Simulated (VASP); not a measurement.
A run of VASP 6.6.1 is set up as follows.

INCAR

```
SYSTEM = GaAs
PREC     = Accurate       ! precision mode
ENCUT    = 500            ! plane-wave cutoff, eV
EDIFF    = 1E-6           ! SCF threshold, eV
ISMEAR   = 0              ! smearing method
SIGMA    = 0.01           ! smearing width, eV
LREAL    = .FALSE.        ! projectors in reciprocal space
LASPH    = .TRUE.         ! aspherical terms in the spheres
NELM     = 120            ! most SCF steps
ALGO     = Normal         ! electronic algorithm
ISIF     = 2              ! what is computed and relaxed
LWAVE    = .FALSE.        ! write WAVECAR
LCHARG   = .TRUE.         ! write CHGCAR
GGA      = PS             ! functional
LELF     = .TRUE.         ! ELF
LVHAR    = .TRUE.       
NBANDS   = 16             ! bands
GGA_COMPAT= .FALSE.
```

The input KPOINTS:

```
regular mesh
0
G
  4 4 4
  0 0 0
```

File POSCAR:

```
GaAs
1.0
    0.0143870397      2.8434264529      2.8169255544
    2.8434264529      0.0143870397      2.8169255544
    2.8578134926      2.8578134926      0.0000000000
Ga As
1 1
Direct
    0.0007053468      0.0007053468     -0.0007053468
    0.2492946532      0.2492946532      0.2507053468
```

Potentials or basis: VASP PAW PBE potentials, release 64 (Ga_d, As).

Run with:

```bash
$ cat potpaw_PBE.64/Ga_d/POTCAR potpaw_PBE.64/As/POTCAR > POTCAR
$ mpirun -np 1 vasp_std > vasp.out
```

Question: Estimate the pressure.

Answer: 0.0 GPa.

Question: Estimate the band gap on the k mesh.

Answer: 0.34 eV, direct.

Forces on the atoms (eV/Å):
```
Ga   0.000  0.000 -0.006
As   0.000  0.000  0.006
```

Caveat: the k points lie up to 0.48 Å⁻¹ apart; the PAW data sets were made with another functional, which shifts forces and pressure a little. A k mesh can miss the band edges.

Timing: the PBEsol single point behind this (2 atoms in its input) took 17 s of wall time on one MPI rank of Intel Xeon 6975P-C. The host was shared, so the time is rough.
